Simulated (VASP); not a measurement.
# MgF2 (Pa-3) in VASP: notebook, part 3 of 3

VASP 6.6.1. The steps go on from the part before.

**5. Single point, PBE**

INCAR

```
  PREC = Accurate
  ENCUT = 750
  EDIFF = 1E-6
  ISMEAR = 0
  SIGMA = 0.02
  LREAL = F
  LASPH = T
  NELM = 120
  ALGO = Normal
  ISIF = 2
  LWAVE = F
  LCHARG = T
  GGA = PE
  LELF = T
  LVHAR = T
  NBANDS = 60
  GGA_COMPAT = F
```

KPOINTS

```
Automatic mesh
0
Gamma
  6 6 6
```

POSCAR

```
MgF2
1.0
    5.0161204821      0.0000000000      0.0000000000
    0.0000000000      5.0161204821      0.0000000000
    0.0000000000      0.0000000000      5.0161204821
Mg F
4 8
Direct
    0.0000000000      0.5000000000      0.5000000000
    0.5000000000      0.5000000000      0.0000000000
    0.5000000000      0.0000000000      0.5000000000
    0.0000000000      0.0000000000      0.0000000000
    0.3398327628      0.1601672372      0.8398327628
    0.1601672372      0.8398327628      0.3398327628
    0.8398327628      0.3398327628      0.1601672372
    0.6601672372      0.6601672372      0.6601672372
    0.3398327628      0.3398327628      0.3398327628
    0.1601672372      0.6601672372      0.8398327628
    0.8398327628      0.1601672372      0.6601672372
    0.6601672372      0.8398327628      0.1601672372
```

Potentials or basis: VASP PAW PBE potentials, release 64 (Mg_sv, F).

Started as:

```bash
> cat potpaw_PBE.64/Mg_sv/POTCAR potpaw_PBE.64/F/POTCAR > POTCAR
> mpirun -np 1 vasp_std > vasp.out
```

OUTCAR:

```text
PREC = Accurate
   ENCUT = 750
   EDIFF = 1E-6
   ISMEAR = 0
   LREAL = F
   LASPH = T
   NELM = 120
   ISIF = 2
   GGA = PE

 ion  position               nearest neighbor table
   1  0.000  0.500  0.500-   6 2.05   7 2.05   8 2.05   9 2.05  10 2.05  11 2.05
   2  0.500  0.500  0.000-   5 2.05   7 2.05   8 2.05   9 2.05  10 2.05  12 2.05
   3  0.500  0.000  0.500-   5 2.05   6 2.05   8 2.05   9 2.05  11 2.05  12 2.05
   4  0.000  0.000  0.000-   5 2.05   6 2.05   7 2.05  10 2.05  11 2.05  12 2.05
   5  0.340  0.160  0.840-   2 2.05   3 2.05   4 2.05
   6  0.160  0.840  0.340-   1 2.05   3 2.05   4 2.05
   7  0.840  0.340  0.160-   1 2.05   2 2.05   4 2.05
   8  0.660  0.660  0.660-   1 2.05   2 2.05   3 2.05
   9  0.340  0.340  0.340-   1 2.05   2 2.05   3 2.05
  10  0.160  0.660  0.840-   1 2.05   2 2.05   4 2.05
  11  0.840  0.160  0.660-   1 2.05   3 2.05   4 2.05
  12  0.660  0.840  0.160-   2 2.05   3 2.05   4 2.05

  LATTYP: Found a simple cubic cell.
 ALAT       =     5.0161204821

  Lattice vectors:

 A1 = (   5.0161204821,   0.0000000000,   0.0000000000)
 A2 = (   0.0000000000,   5.0161204821,   0.0000000000)
 A3 = (   0.0000000000,   0.0000000000,   5.0161204821)

Analysis of symmetry for initial positions (statically):
=====================================================================
 Subroutine PRICEL returns:
 Original cell was already a primitive cell.

 Routine SETGRP: Setting up the symmetry group for a
 simple cubic supercell.

 Subroutine GETGRP returns: Found 24 space group operations
 (whereof  6 operations were pure point group operations)
 out of a pool of 48 trial point group operations.

The static configuration has the point symmetry S_6 .
 The point group associated with its full space group is T_h .

Analysis of symmetry for dynamics (positions and initial velocities):
=====================================================================
 Subroutine PRICEL returns:
 Original cell was already a primitive cell.

 Routine SETGRP: Setting up the symmetry group for a
 simple cubic supercell.

 Subroutine GETGRP returns: Found 24 space group operations
 (whereof  6 operations were pure point group operations)
 out of a pool of 48 trial point group operations.

The dynamic configuration has the point symmetry S_6 .
 The point group associated with its full space group is T_h .

 Subroutine INISYM returns: Found 24 space group operations
 (whereof  6 operations are pure point group operations),
 and found     1 'primitive' translations

----------------------------------------------------------------------------------------

                                     Primitive cell

  volume of cell :     126.2129

  direct lattice vectors                    reciprocal lattice vectors
     5.016120482  0.000000000  0.000000000     0.199357253  0.000000000  0.000000000
     0.000000000  5.016120482  0.000000000     0.000000000  0.199357253  0.000000000
     0.000000000  0.000000000  5.016120482     0.000000000  0.000000000  0.199357253

  length of vectors
     5.016120482  5.016120482  5.016120482     0.199357253  0.199357253  0.199357253

  position of ions in fractional coordinates (direct lattice)
     0.000000000  0.500000000  0.500000000
     0.500000000  0.500000000  0.000000000
     0.500000000  0.000000000  0.500000000
[... 79 lines left out ...]
   total plane-waves  NPLWV = 110592
   dimension x,y,z NGX =    48 NGY =   48 NGZ =   48
   dimension x,y,z NGXF=    96 NGYF=   96 NGZF=   96
   ions per type =               4   8
   NGX,Y,Z   is equivalent  to a cutoff of  15.91, 15.91, 15.91 a.u.
   NGXF,Y,Z  is equivalent  to a cutoff of  31.82, 31.82, 31.82 a.u.
 SYSTEM =  unknown system
   PREC   = accura    normal or accurate (medium, high low for compatibility)
   ISTART =      0    job   : 0-new  1-cont  2-samecut
   ICHARG =      2    charge: 1-file 2-atom 10-const
   ISPIN  =      1    spin polarized calculation?
   LNONCOLLINEAR =      F non collinear calculations
   LSORBIT =      F    spin-orbit coupling
   LASPH  =      T    aspherical Exc in radial PAW
   ENCUT  =  750.0 eV  55.12 Ry    7.42 a.u.  11.20 11.20 11.20*2*pi/ulx,y,z
   NELM   =    120;   NELMIN=  2; NELMDL= -5     # of ELM steps
   EDIFF  = 0.1E-05   stopping-criterion for ELM
   LREAL  =      F    real-space projection
   EDIFFG = 0.1E-04   stopping-criterion for IOM
   NSW    =      0    number of steps for IOM
   IBRION =     -1    ionic relax: 0-MD 1-quasi-New 2-CG
   NFREE  =      0    steps in history (QN), initial steepest desc. (CG)
   ISIF   =      2    stress and relaxation
   ISYM   =      2    0-nonsym 1-usesym 2-fastsym
   POTIM  = 0.5000    time-step for ionic-motion
   TEBEG  =    0.0;   TEEND  =   0.0 temperature during run
   PSTRESS=    0.0 pullay stress
   NELECT =      96.0000    total number of electrons
   NUPDOWN=      -1.0000    fix difference up-down
   EMIN   =  10.00;   EMAX   =-10.00  energy-range for DOS
   EFERMI =   0.00;   METHOD = LEGACY
   ISMEAR =     0;   SIGMA  =   0.02  broadening in eV -4-tet -1-fermi 0-gaus
   EFERMI_NEDOS =   21; number of points for ismear=-14 and -15
   IALGO  =     38    algorithm
   IMIX   =      4    mixing-type and parameters
     AMIX     =   0.40;   BMIX     =  1.00
     AMIX_MAG =   1.60;   BMIX_MAG =  1.00
  volume/ion in A,a.u.               =      10.52        70.98
  Fermi-wavevector in a.u.,A,eV,Ry     =   1.494390  2.823988 30.384550  2.233201
  Thomas-Fermi vector in A             =   2.606669
   LORBIT       =      0    0 simple, 1 ext, 2 COOP (PROOUT), +10 PAW based schemes
   GGA     = PE    functional components
   LHFCALC =     F    Hartree Fock is set to
   AEXX    =    0.0000 exact exchange contribution
   IVDW    =     0    specifies the selected vdW correction
   LEPSILON=     F    determine dielectric tensor
   LRPA    =     F    only Hartree local field effects (RPA)
 non-spin polarized calculation
 Gauss-broadening in eV      SIGMA  =   0.02
  energy-cutoff  :      750.00
  volume of cell :      126.21
 maximum number of plane-waves:      5910
 NGX is ok and might be reduce to    48
   NGX = 23   NGY = 23   NGZ = 23

 number of electron      96.0000020 magnetization

 Free energy of the ion-electron system (eV)
  ---------------------------------------------------
  ext. energy  EPLUGINS =         0.00000000
  ---------------------------------------------------
  free energy    TOTEN  =       -62.20800693 eV

  energy without entropy =      -62.20800693  energy(sigma->0) =      -62.20800693

 E-fermi :  -0.7995     XC(G=0): -10.1985

 val. band max:       -0.9008957750   @ k =   0.0000   0.0000   0.0000
 cond. band min:       5.7999175205   @ k =   0.0000   0.0000   0.0000
 fundamental gap:      6.7008132955
 Fermi energy:        -0.7995410904

 k-point     1 :       0.0000    0.0000    0.0000
  band No.  band energies     occupation
      1     -72.1171      2.00000
      2     -72.1162      2.00000
      3     -72.1162      2.00000
      4     -72.1162      2.00000
      5     -38.9167      2.00000
      6     -38.9136      2.00000
[... 1501 lines left out ...]
     59      14.8644      0.00000
     60      14.8644      0.00000

------------------------ aborting loop because EDIFF is reached ----------------------------------------

  FORCE on cell =-STRESS in cart. coord.  units (eV):
  Direction    XX          YY          ZZ          XY          YZ          ZX
  --------------------------------------------------------------------------------------
  -------------------------------------------------------------------------------------
  Total       -0.4426090     -0.4426090     -0.4426090     -0.0000000      0.0000000      0.0000000
  in kB       -5.6185848     -5.6185848     -5.6185848     -0.0000000      0.0000000      0.0000000
  external PRESSURE =      -5.6185848 kB  Pullay stress =       0.0000000 kB

 VOLUME and BASIS-vectors are now :
 -----------------------------------------------------------------------------
  energy-cutoff  :      750.00
  volume of cell :      126.21
      direct lattice vectors                 reciprocal lattice vectors
     5.016120482  0.000000000  0.000000000     0.199357253  0.000000000  0.000000000
     0.000000000  5.016120482  0.000000000     0.000000000  0.199357253  0.000000000
     0.000000000  0.000000000  5.016120482     0.000000000  0.000000000  0.199357253

 POSITION                                       TOTAL-FORCE (eV/Angst)
 -----------------------------------------------------------------------------------
      0.00000      2.50806      2.50806         0.000000     -0.000000      0.000000
      2.50806      2.50806      0.00000         0.000000     -0.000000      0.000000
      2.50806      0.00000      2.50806         0.000000     -0.000000      0.000000
      0.00000      0.00000      0.00000         0.000000     -0.000000      0.000000
      1.70464      0.80342      4.21270        -0.000026      0.000026     -0.000026
      0.80342      4.21270      1.70464         0.000026     -0.000026     -0.000026
      4.21270      1.70464      0.80342        -0.000026     -0.000026      0.000026
      3.31148      3.31148      3.31148         0.000026      0.000026      0.000026
      1.70464      1.70464      1.70464        -0.000026     -0.000026     -0.000026
      0.80342      3.31148      4.21270         0.000026      0.000026     -0.000026
      4.21270      0.80342      3.31148        -0.000026      0.000026      0.000026
      3.31148      4.21270      0.80342         0.000026     -0.000026      0.000026
 -----------------------------------------------------------------------------------
    total drift:                                0.000000      0.000000      0.000000

  FREE ENERGIE OF THE ION-ELECTRON SYSTEM (eV)
  ---------------------------------------------------
  free  energy   TOTEN  =       -62.2080069268 eV

  energy  without entropy=      -62.2080069268  energy(sigma->0) =      -62.20800693
```

Wall time 4.1 min (1 thread of Intel Xeon Platinum 8375C at 2.90GHz (Ice Lake), shared host); peak memory 0.44 GiB.

Results:

* Free energy: -62.2080 eV
* Pressure: -0.6 GPa
* Band gap on the k mesh: 6.70 eV

Levels at points of the mesh, in eV from the valence-band top:
```csv
k point,band 44,band 45,band 46,band 47,band 48,band 49,band 50,band 51,band 52,band 53
"(0.00, 0.00, 0.00)",-0.80,-0.25,0.00,0.00,0.00,6.70,12.37,12.37,12.37,13.13
"(0.50, 0.00, 0.00)",-0.65,-0.28,-0.28,-0.06,-0.06,8.94,8.94,12.67,12.67,13.42
"(0.50, 0.50, 0.00)",-0.83,-0.26,-0.26,-0.26,-0.26,10.48,10.48,10.48,10.48,13.39
"(0.50, 0.50, 0.50)",-0.90,-0.47,-0.47,-0.47,-0.47,11.61,11.61,11.61,11.61,11.69
```

A k mesh can miss the band edges.

**6. Summary**

| cell | k mesh | cutoff (eV) | smearing | mended | gap on the mesh (eV) | pressure (GPa) |
| --- | --- | --- | --- | --- | --- | --- |
| a = 5.016 Å, 12 atoms | 6 × 6 × 6 | 600 | gaussian 0.02 eV | - | 6.71 | -0.4 |
| a = 5.012 Å, 12 atoms | 4 × 4 × 4 | 600 | gaussian 0.1 eV | - | 6.72 | -0.2 |
| a = 5.012 Å, 12 atoms | 4 × 4 × 4 | 750 | gaussian 0.1 eV | yes | 6.72 | -0.3 |
| a = 5.016 Å, 12 atoms | 6 × 6 × 6 | 750 | gaussian 0.02 eV | yes | 6.70 | -0.6 |

Alike in all rows: task single point; level PBE; potentials or basis VASP PAW PBE potentials, release 64 (Mg_sv, F); no spin polarisation.

Caveats: the cutoff is under 1.25 times the usual one of these potentials, so pressure, stress and relaxed cells hold a basis-set (Pulay) error (at least some runs).

Absolute energies hang on the potentials; compare differences alone.
